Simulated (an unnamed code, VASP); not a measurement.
## SnGeO2: VASP beside the unnamed code

```xyz
4
Lattice="3.7483 0.0000 0.0000 0.0000 3.7483 0.0000 0.0000 0.0000 4.8073" Properties=species:S:1:pos:R:3 pbc="T T T"
Sn    1.8741    1.8741    1.1563
Ge    0.0000    0.0000    3.7637
O     0.0000    1.8741    4.7509
O     1.8741    0.0000    4.7509
```

Alike in both runs: functional PBE; k mesh 8 × 8 × 6; occupations gaussian, width 0.02 eV; no spin polarisation.

The unnamed code relaxed the structure, and its values are those at the end. VASP's run is a single point on that final structure, the one shown.

|  | VASP | unnamed code |
| --- | --- | --- |
| version | VASP 6.6.1 | unnamed code |
| potentials or method | VASP PAW PBE potentials, release 64 (Sn_d, Ge_d, O), cutoff 520 eV | scalar-relativistic, plane waves, PAW |
| valence electrons in the cell | 40 | 40 |

VASP gave:

| Property | Result |
| --- | --- |
| gap on the k mesh at the Fermi level (eV) | 1.00 |
| least direct gap on the mesh (eV) | 2.21 |
| pressure (GPa) | 0.2 |
| rms of the force components (eV/Å) | 0.030 |

**Question.** Estimate the unnamed code's values.

**Answer.** gap on the k mesh at the Fermi level (eV): 1.00; least direct gap on the mesh (eV): 2.22; pressure (GPa): 0.0; rms of the force components (eV/Å): 0.002.

How long it took:

- unnamed code: 21 s of wall time on 1 thread of an Intel Xeon 6975P-C (Granite Rapids), started by `dft run input.yaml --threads 1 --pin off --max-ram 2560MiB --backend cpu --events-out ev --progress --plain --runs-dir out`.

Each run was timed once on a shared host, so it is rough. The unnamed code's time covers its whole relaxation, of 4 steps. The unnamed code was a development build. These times show the scale of the cost.
